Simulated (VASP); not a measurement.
# Ni (Fm-3m) in VASP: single point with PBE

Aim: the single point of Ni with PBE.

Program: VASP 6.6.1. These are calculated values, not measurements. Logs are shortened: lines on timing, memory, paths and dates and some standing lists are left out, and cuts for length are marked.

## (1) The cell of the first run

Symmetry: Fm-3m, No. 225, cubic system. Conventional cell: a = 3.513 Å, b = 3.513 Å, c = 3.513 Å, α = 90.00°, β = 90.00°, γ = 90.00°. Ni (site symmetry m-3m) has 12 Ni at 2.48 Å within 3.3 Å.

## (2) Single point, PBE

File INCAR:

```
SYSTEM = Ni
PREC = Accurate ; ENCUT = 600
EDIFF = 1E-6 ; ISMEAR = -1
SIGMA = 0.1 ; LREAL = .False.
LASPH = .True. ; NELM = 120
ALGO = Normal ; ISIF = 2
LWAVE = .False. ; LCHARG = .False.
GGA = PE ; NBANDS = 28
GGA_COMPAT = .False.
```

File KPOINTS:

```
regular mesh
0
Gamma
  2 2 2
  0 0 0
```

File POSCAR:

```
Ni
1.0
    3.5129815000      0.0000000000      0.0000000000
    0.0000000000      3.5129815000      0.0000000000
    0.0000000000      0.0000000000      3.5129815000
Ni
4
Direct
    0.5000000000      0.5000000000      0.0000000000
    0.0000000000      0.0000000000      0.0000000000
    0.5000000000      0.0000000000      0.5000000000
    0.0000000000      0.5000000000      0.5000000000
```

Potentials or basis: VASP PAW PBE potentials, release 64 (Ni).

Run with:

```console
$ cat potpaw_PBE.64/Ni/POTCAR > POTCAR
$ mpirun -np 1 vasp_std > vasp.out
```

OUTCAR:

```text
SYSTEM = Ni
   PREC = Accurate
   ENCUT = 600
   EDIFF = 1E-6
   ISMEAR = -1
   LREAL = .False.
   LASPH = .True.
   NELM = 120
   ISIF = 2
   GGA = PE

 ion  position               nearest neighbor table
   1  0.500  0.500  0.000-   2 2.48   3 2.48   4 2.48   3 2.48   4 2.48   2 2.48   3 2.48   3 2.48
                             2 2.48   4 2.48   4 2.48   2 2.48
   2  0.000  0.000  0.000-   1 2.48   3 2.48   4 2.48   3 2.48   4 2.48   1 2.48   4 2.48   4 2.48
                             1 2.48   3 2.48   3 2.48   1 2.48
   3  0.500  0.000  0.500-   1 2.48   2 2.48   4 2.48   1 2.48   2 2.48   1 2.48   4 2.48   1 2.48
                             2 2.48   4 2.48   2 2.48   4 2.48
   4  0.000  0.500  0.500-   1 2.48   2 2.48   3 2.48   1 2.48   2 2.48   2 2.48   3 2.48   2 2.48
                             1 2.48   3 2.48   1 2.48   3 2.48

  LATTYP: Found a simple cubic cell.
 ALAT       =     3.5129815000

  Lattice vectors:

 A1 = (   3.5129815000,   0.0000000000,   0.0000000000)
 A2 = (   0.0000000000,   3.5129815000,   0.0000000000)
 A3 = (   0.0000000000,   0.0000000000,   3.5129815000)

Analysis of symmetry for initial positions (statically):
=====================================================================
 Subroutine PRICEL returns following result:

  LATTYP: Found a face centered cubic cell.
 ALAT       =     3.5129815000

  Lattice vectors:

 A1 = (   1.7564907500,  -1.7564907500,   0.0000000000)
 A2 = (   1.7564907500,   0.0000000000,   1.7564907500)
 A3 = (   0.0000000000,  -1.7564907500,   1.7564907500)

   4 primitive cells build up your supercell.

 Routine SETGRP: Setting up the symmetry group for a
 simple cubic supercell.

 Subroutine GETGRP returns: Found 48 space group operations
 (whereof 48 operations were pure point group operations)
 out of a pool of 48 trial point group operations.

The static configuration has the point symmetry O_h .

Analysis of symmetry for dynamics (positions and initial velocities):
=====================================================================
 Subroutine PRICEL returns following result:

  LATTYP: Found a face centered cubic cell.
 ALAT       =     3.5129815000

  Lattice vectors:

 A1 = (   1.7564907500,  -1.7564907500,   0.0000000000)
 A2 = (   1.7564907500,   0.0000000000,   1.7564907500)
 A3 = (   0.0000000000,  -1.7564907500,   1.7564907500)

   4 primitive cells build up your supercell.

 Routine SETGRP: Setting up the symmetry group for a
 simple cubic supercell.

 Subroutine GETGRP returns: Found 48 space group operations
 (whereof 48 operations were pure point group operations)
 out of a pool of 48 trial point group operations.

The dynamic configuration has the point symmetry O_h .

 Subroutine INISYM returns: Found 48 space group operations
 (whereof 48 operations are pure point group operations),
 and found     4 'primitive' translations

----------------------------------------------------------------------------------------

                                     Primitive cell

  volume of cell :      10.8385

  direct lattice vectors                    reciprocal lattice vectors
     1.756490750 -1.756490750  0.000000000     0.284658487 -0.284658487 -0.284658487
     1.756490750  0.000000000  1.756490750     0.284658487  0.284658487  0.284658487
     0.000000000 -1.756490750  1.756490750    -0.284658487 -0.284658487  0.284658487

  length of vectors
     2.484053041  2.484053041  2.484053041     0.493042963  0.493042963  0.493042963

  position of ions in fractional coordinates (direct lattice)
     0.000000000  1.000000000  1.000000000

  ion indices of the primitive-cell ions
   primitive index   ion index
                 1           1

----------------------------------------------------------------------------------------

 KPOINTS: regular mesh

Automatic generation of k-mesh.
 Grid dimensions read from file:
 generate k-points for:    2    2    2

 Generating k-lattice:

  Cartesian coordinates                     Fractional coordinates (reciprocal lattice)
     0.142329244  0.000000000  0.000000000     0.500000000  0.000000000  0.000000000
     0.000000000  0.142329244  0.000000000     0.000000000  0.500000000  0.000000000
     0.000000000  0.000000000  0.142329244     0.000000000  0.000000000  0.500000000

  Length of vectors
     0.142329244  0.142329244  0.142329244

  Shift w.r.t. Gamma in fractional coordinates (k-lattice)
     0.000000000  0.000000000  0.000000000

 Subroutine IBZKPT returns following result:
 ===========================================

 Found      4 irreducible k-points:

 Following reciprocal coordinates:
            Coordinates               Weight
  0.000000  0.000000  0.000000      1.000000
  0.500000  0.000000  0.000000      3.000000
  0.500000  0.500000  0.000000      3.000000
  0.500000  0.500000  0.500000      1.000000
   k-points           NKPTS =      4   k-points in BZ     NKDIM =      4   number of bands    NBANDS=     28
   number of dos      NEDOS =    301   number of ions     NIONS =      4
   total plane-waves  NPLWV =  21952
   dimension x,y,z NGX =    28 NGY =   28 NGZ =   28
   dimension x,y,z NGXF=    56 NGYF=   56 NGZF=   56
   ions per type =               4
   NGX,Y,Z   is equivalent  to a cutoff of  13.25, 13.25, 13.25 a.u.
   NGXF,Y,Z  is equivalent  to a cutoff of  26.50, 26.50, 26.50 a.u.
 SYSTEM =  Ni
   PREC   = accura    normal or accurate (medium, high low for compatibility)
   ISTART =      0    job   : 0-new  1-cont  2-samecut
   ICHARG =      2    charge: 1-file 2-atom 10-const
   ISPIN  =      1    spin polarized calculation?
   LNONCOLLINEAR =      F non collinear calculations
   LSORBIT =      F    spin-orbit coupling
   LASPH  =      T    aspherical Exc in radial PAW
   ENCUT  =  600.0 eV  44.10 Ry    6.64 a.u.   7.02  7.02  7.02*2*pi/ulx,y,z
   NELM   =    120;   NELMIN=  2; NELMDL= -5     # of ELM steps
   EDIFF  = 0.1E-05   stopping-criterion for ELM
   LREAL  =      F    real-space projection
   EDIFFG = 0.1E-04   stopping-criterion for IOM
   NSW    =      0    number of steps for IOM
   IBRION =     -1    ionic relax: 0-MD 1-quasi-New 2-CG
   NFREE  =      0    steps in history (QN), initial steepest desc. (CG)
   ISIF   =      2    stress and relaxation
   ISYM   =      2    0-nonsym 1-usesym 2-fastsym
   POTIM  = 0.5000    time-step for ionic-motion
   TEBEG  =    0.0;   TEEND  =   0.0 temperature during run
   PSTRESS=    0.0 pullay stress
   NELECT =      40.0000    total number of electrons
   NUPDOWN=      -1.0000    fix difference up-down
   EMIN   =  10.00;   EMAX   =-10.00  energy-range for DOS
   EFERMI =   0.00;   METHOD = LEGACY
   ISMEAR =    -1;   SIGMA  =   0.10  broadening in eV -4-tet -1-fermi 0-gaus
   EFERMI_NEDOS =   21; number of points for ismear=-14 and -15
   IALGO  =     38    algorithm
   IMIX   =      4    mixing-type and parameters
     AMIX     =   0.40;   BMIX     =  1.00
     AMIX_MAG =   1.60;   BMIX_MAG =  1.00
  volume/ion in A,a.u.               =      10.84        73.14
  Fermi-wavevector in a.u.,A,eV,Ry     =   1.593745  3.011742 34.559133  2.540025
  Thomas-Fermi vector in A             =   2.691928
   LORBIT       =      0    0 simple, 1 ext, 2 COOP (PROOUT), +10 PAW based schemes
   GGA     = PE    functional components
   LHFCALC =     F    Hartree Fock is set to
   AEXX    =    0.0000 exact exchange contribution
   IVDW    =     0    specifies the selected vdW correction
   LEPSILON=     F    determine dielectric tensor
   LRPA    =     F    only Hartree local field effects (RPA)
 non-spin polarized calculation
  energy-cutoff  :      600.00
  volume of cell :       43.35
 maximum number of plane-waves:      1472
   NGX = 15   NGY = 15   NGZ = 15

 number of electron      39.9999970 magnetization

 Free energy of the ion-electron system (eV)
  ---------------------------------------------------
  ext. energy  EPLUGINS =         0.00000000
  ---------------------------------------------------
  free energy    TOTEN  =       -21.54981814 eV

  energy without entropy =      -21.14523288  energy(sigma->0) =      -21.34752551

 E-fermi :   9.2091     XC(G=0): -13.2937

 val. band max:        9.0969997449   @ k =   0.5000   0.5000   0.5000
 cond. band min:       9.2620792462   @ k =   0.0000   0.0000   0.0000
 fundamental gap:      0.1650795013
 Fermi energy:         9.2091479291

 k-point     1 :       0.0000    0.0000    0.0000
  band No.  band energies     occupation
      1       0.3706      2.00000
      2       4.8701      2.00000
      3       4.8701      2.00000
      4       4.8701      2.00000
      5       5.4317      2.00000
      6       5.4317      2.00000
[... 20 lines left out ...]
     27      18.7545      0.00000
     28      24.2843      0.00000

 k-point     2 :       0.5000    0.0000    0.0000
  band No.  band energies     occupation
      1       3.2782      2.00000
      2       3.2782      2.00000
      3       5.7717      2.00000
      4       5.7717      2.00000
      5       6.3030      2.00000
      6       6.3030      2.00000
[... 20 lines left out ...]
     27      19.4603      0.00000
     28      19.4603      0.00000

 k-point     3 :       0.5000    0.5000    0.0000
  band No.  band energies     occupation
      1       5.2502      2.00000
      2       5.2502      2.00000
      3       5.2502      2.00000
      4       5.2502      2.00000
      5       6.5698      2.00000
      6       6.5698      2.00000
[... 20 lines left out ...]
     27      21.0280      0.00000
     28      21.0280      0.00000

 k-point     4 :       0.5000    0.5000    0.5000
  band No.  band energies     occupation
      1       4.7257      2.00000
      2       4.7257      2.00000
      3       4.7257      2.00000
      4       4.7257      2.00000
      5       7.2141      2.00000
      6       7.2141      2.00000
[... 20 lines left out ...]
     27      15.2587      0.00000
     28      15.2587      0.00000

------------------------ aborting loop because EDIFF is reached ----------------------------------------

  FORCE on cell =-STRESS in cart. coord.  units (eV):
  Direction    XX          YY          ZZ          XY          YZ          ZX
  --------------------------------------------------------------------------------------
  -------------------------------------------------------------------------------------
  Total        0.0422358      0.0422358      0.0422358      0.0000000      0.0000000      0.0000000
  in kB        1.5608595      1.5608595      1.5608595      0.0000000      0.0000000      0.0000000
  external PRESSURE =       1.5608595 kB  Pullay stress =       0.0000000 kB

 VOLUME and BASIS-vectors are now :
 -----------------------------------------------------------------------------
  energy-cutoff  :      600.00
  volume of cell :       43.35
      direct lattice vectors                 reciprocal lattice vectors
     3.512981500  0.000000000  0.000000000     0.284658487  0.000000000  0.000000000
     0.000000000  3.512981500  0.000000000     0.000000000  0.284658487  0.000000000
     0.000000000  0.000000000  3.512981500     0.000000000  0.000000000  0.284658487

 POSITION                                       TOTAL-FORCE (eV/Angst)
 -----------------------------------------------------------------------------------
      1.75649      1.75649      0.00000         0.000000      0.000000      0.000000
      0.00000      0.00000      0.00000        -0.000000      0.000000      0.000000
      1.75649      0.00000      1.75649        -0.000000     -0.000000     -0.000000
      0.00000      1.75649      1.75649        -0.000000     -0.000000     -0.000000
 -----------------------------------------------------------------------------------
    total drift:                                0.000000      0.000000      0.000000

  FREE ENERGIE OF THE ION-ELECTRON SYSTEM (eV)
  ---------------------------------------------------
  free  energy   TOTEN  =       -21.5498181403 eV

  energy  without entropy=      -21.1452328834  energy(sigma->0) =      -21.34752551
```

Wall time 14 s (1 thread of Intel Xeon 8259CL, shared host); peak memory 0.15 GiB.

Results:

```
Free energy            : -21.5498 eV
Pressure               : 0.2 GPa
Band gap on the k mesh : zero (band 20 reaches 9.26 eV, above the bottom of band 21 at 9.10 eV)
```

Caveat: the k points lie up to 0.89 Å⁻¹ apart; the run has no spin polarisation.
